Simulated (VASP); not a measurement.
Set up this calculation in VASP 6.6.1, as the native input.

- Task: single point
- Functional: PBE
- Potentials or basis: VASP PAW PBE potentials, release 64 (Ga_d, Si, S)
- Cutoff: 500 eV
- k mesh: 6 × 6 × 4
- Occupations: gaussian, width 0.1 eV
- Spin: no spin polarisation
- Dipole correction: no
- Further INCAR settings: ALGO = Normal; EDIFF = 1e-06; NBANDS = 26

The structure of Ga2SiS lies in POSCAR:

```
Ga2SiS
1.0
    4.0028910118      0.0000000000      0.0000000000
   -2.0014455059      3.4666053048      0.0000000000
    0.0000000000      0.0000000000      6.6785316890
Ga Si S
2 1 1
Direct
    0.3333333333      0.6666666667      0.1614533190
    0.6666666667      0.3333333333      0.7470758862
    0.6666666667      0.3333333333      0.1130375898
    0.0000000000      0.0000000000      0.6045312050
```

The cell was generated, and may not be a known phase.

One way to write it, as run:

INCAR

```
PREC = Accurate ; ENCUT = 500
EDIFF = 1E-6 ; ISMEAR = 0
SIGMA = 0.1 ; LREAL = F
LASPH = T ; NELM = 120
ALGO = Normal ; ISIF = 2
LWAVE = F ; LCHARG = T
GGA = PE ; LELF = T
LVHAR = T ; NBANDS = 26
GGA_COMPAT = F
```

KPOINTS

```
Automatic mesh
0
Gamma
  6 6 4
```

Potentials or basis: VASP PAW PBE potentials, release 64 (Ga_d, Si, S).

Command:

```console
$ cat potpaw_PBE.64/Ga_d/POTCAR potpaw_PBE.64/Si/POTCAR potpaw_PBE.64/S/POTCAR > POTCAR
$ mpirun -np 1 vasp_std > vasp.out
```

It gave:

| Quantity | Value |
| --- | --- |
| Pressure | 0.0 GPa |
| Largest force | 0.100 eV/Å |
| Band gap on the k mesh | zero (bands 18 and 19 overlap by 0.06 eV) |

Caveat: semilocal functionals underestimate gaps, and a narrow one can read as zero.

Wall time 35 s on 1 thread of Intel Xeon 8481C (shared host), peak memory 0.22 GiB.
